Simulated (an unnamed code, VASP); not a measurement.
## Al4NiPd3: VASP beside the unnamed code

```
Al Ni Pd
1.0
     4.27674    0.00000    0.00000
     0.00000    4.27674    0.00000
     0.00000    0.00000    6.11941
Al Ni Pd
4 1 3
Direct
  0.50000 0.00000 0.75910
  0.00000 0.50000 0.75910
  0.50000 0.00000 0.24090
  0.00000 0.50000 0.24090
  0.50000 0.50000 0.00000
  0.00000 0.00000 0.00000
  0.00000 0.00000 0.50000
  0.50000 0.50000 0.50000
```

Alike in both runs: functional PBE; k mesh 10 × 10 × 6; occupations gaussian, width 0.1 eV; no spin polarisation.

The unnamed code relaxed the structure, and its values are those at the end. VASP's run is a single point on that final structure, the one shown.

|  | VASP | unnamed code |
| --- | --- | --- |
| version | VASP 6.6.1 | unnamed code |
| potentials or method | VASP PAW PBE potentials, release 64 (Al, Ni, Pd) | scalar-relativistic, plane waves, PAW |
| plane-wave cutoff (eV) | 520 | 420 |
| valence electrons in the cell | 52 | 84 |

The unnamed code gave:

```
gap on the k mesh at the Fermi level (eV) : none
pressure (GPa)                            : 0.0
```

Question: Estimate VASP's values.

Answer: gap on the k mesh at the Fermi level (eV): none; pressure (GPa): -0.2.

A gap of «none» marks a metal or a gap that the smearing closes. With one functional, cell and mesh, what is left measures potentials, basis and numerics. VASP's potentials hold 52 valence electrons a cell and the unnamed code's 84, so a difference there can come from the potentials and not from the codes.

Time and hardware:

|  | VASP | unnamed code |
| --- | --- | --- |
| wall time | not given | 6.3 s |
| run on | 1 core | 4 threads |
| processor | AMD EPYC 9R45 (Zen 5) | AMD EPYC 9R45 (Zen 5) |
| launch command | `mpirun -np 1 vasp_std > vasp.out` | `dft run input.yaml --threads 4 --pin off --max-ram 8192MiB --backend cpu --events-out ev --progress --plain --runs-dir out` |

Each time is that of a single run on a host shared with other jobs, which can slow it. The unnamed code's time covers its whole relaxation, of 2 steps. The unnamed code was a development build. These times show the scale of the cost.
